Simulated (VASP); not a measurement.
Runs of VASP 6.6.1 on Ce. The structure is that of space group Fm-3m (No. 225), or close to it. The cells are those of the table. 

```tsv
task	spin	cell	k mesh	smearing	gap on the mesh (eV)	pressure (GPa)
single point	off	a = 3.492 Å, angles 60.0°, 1 atom	15 × 15 × 15	fermi-dirac 0.1 eV	none	-3.4
relaxation of cell and atoms	off	relaxed from a = 3.650 Å, angles 60.0°, 1 atom	11 × 11 × 11	fermi-dirac 0.1 eV	none	0.0
single point	collinear, ferromagnetic start	a = 3.349 Å, angles 60.0°, 1 atom	11 × 11 × 11	gaussian 0.01 eV	none	(a)
single point	off	a = 3.406 Å, angles 60.0°, 1 atom	15 × 15 × 15	fermi-dirac 0.1 eV	none	-1.6
```

Alike in all rows: level PBE; potentials or basis VASP PAW PBE potentials, release 64 (Ce); cutoff (eV) 500.

**Question.** Fill in the values left out.

**Answer.** (a) -0.3.

Caveats: spin-orbit coupling is left out, which moves the levels of the heavy elements; semilocal functionals describe open f shells poorly, which spoils levels, moments and volumes; the cell stands under tension (at least some runs); the magnetic or orbital state may not be the lowest (at least some runs); the moments typed at the start vanished in this run (at least some runs).

A k mesh can miss the band edges, and the runs leave out spin-orbit coupling on Ce.

A gap of «none» marks levels without a gap at the run's occupations.

Wall-clock times: PBE single point (3 runs), 27 to 41 s each; PBE cell relaxation, 3 min. They ran on one MPI rank of Intel Xeon 8481C. Launch command: `mpirun -np 1 vasp_std > vasp.out`. Each time covers all that its run computed. The hosts were shared with other jobs, which can slow a run.
